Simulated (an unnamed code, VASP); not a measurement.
**Si: VASP beside the unnamed code**

```xyz
4
Lattice="3.8195 0.0000 0.0000 -1.9098 3.3078 0.0000 0.0000 0.0000 20.8773" Properties=species:S:1:pos:R:3 pbc="T T T"
Si    0.0000    2.2052    4.0000
Si    0.0000    0.0000    4.7797
Si    0.0000    0.0000    7.2359
Si    1.9098    1.1026    7.8773
```

Alike in both runs: task single point; functional LDA; k mesh 9 × 9 × 1; occupations gaussian, width 0.05 eV; no spin polarisation.

|  | VASP | unnamed code |
| --- | --- | --- |
| version | VASP 6.6.1 | unnamed code |
| potentials or method | VASP PAW LDA potentials, release 64 (Si), cutoff 400 eV | scalar-relativistic, plane waves, PAW |
| valence electrons in the cell | 16 | 16 |

```tsv
	VASP	unnamed code	unnamed code less VASP
gap on the k mesh at the Fermi level (eV)	none	none	-
rms of the force components (eV/Å)	0.255	0.255	-0.0001
```

LDA's correlation is that of Perdew and Zunger in VASP and of Perdew and Wang (1992) in the unnamed code. Atom by atom the forces differ by 0.001 eV/Å (rms over components). A gap of «none» marks a metal or a gap that the smearing closes.

Run times:

- unnamed code: 2.8 s of wall time on 1 thread of an Intel Xeon Platinum 8488C (Sapphire Rapids), started by `dft run input.yaml --threads 1 --pin off --max-ram 3072MiB --backend cpu --events-out ev --progress --plain --runs-dir out`.

Each run was timed once on a shared host, so it is rough. A time includes anything else that the run computed. The unnamed code was a development build. These times show the scale of the cost.
